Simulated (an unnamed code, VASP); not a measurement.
## RbLaMg6 in VASP and in the unnamed code

```
La Rb Mg
1.0
     5.42779    0.00000    0.00000
     0.00000    3.61559    6.03105
     0.00000   -3.61559    6.03105
La Rb Mg
1 1 6
Direct
  0.49218 0.34496 0.34528
  0.98925 0.13816 0.14829
  0.00002 0.66421 0.65830
  0.00392 0.15809 0.66071
  0.00684 0.66711 0.16094
  0.50552 0.85129 0.84261
  0.49869 0.36063 0.80084
  0.49918 0.79946 0.36421
```

Change from the starting cell: atoms moved at random, drawn with an rms of 0.05 Å.

Alike in both runs: task single point; functional PBE; k mesh 5 × 5 × 5; occupations fermi-dirac, width 0.05 eV; no spin polarisation.

|  | VASP | unnamed code |
| --- | --- | --- |
| version | VASP 6.6.1 | unnamed code |
| potentials or method | VASP PAW PBE potentials, release 64 (La, Rb_sv, Mg) | unnamed-code PAW |
| plane-wave cutoff (eV) | 520 | 420 |
| valence electrons in the cell | 32 | 80 |

```tsv
	VASP	unnamed code	unnamed code less VASP
gap on the k mesh at the Fermi level (eV)	none	none	-
pressure (GPa)	0.0	0.1	+0.08
traceless stress, the component that is largest in VASP (GPa)	0.11	0.12	+0.012
rms of the force components (eV/Å)	0.123	0.123	+0.0006
```

Atom by atom the forces differ by 0.002 eV/Å (rms over components). A gap of «none» marks a metal or a gap that the smearing closes. With one functional, cell and mesh, what is left measures potentials, basis and numerics. VASP's potentials hold 32 valence electrons a cell and the unnamed code's 80, so a difference there can come from the potentials and not from the codes.

Spin-orbit coupling is off throughout.

Cost of the runs:

|  | VASP | unnamed code |
| --- | --- | --- |
| wall time | not given | 13 s |
| run on | 1 core | 4 threads |
| processor | Intel Xeon Platinum 8488C (Sapphire Rapids) | AMD EPYC 9R14 (Zen 4) |
| launch command | `mpirun -np 1 vasp_std > vasp.out` | `dft run input.yaml --threads 4 --pin off --max-ram 10240MiB --backend cpu --events-out ev --progress --plain --runs-dir out` |

Each run was timed once on a shared host, so it is rough. A run may also have computed things that aren't shown. The unnamed code was a development build. These times show the scale of the cost.
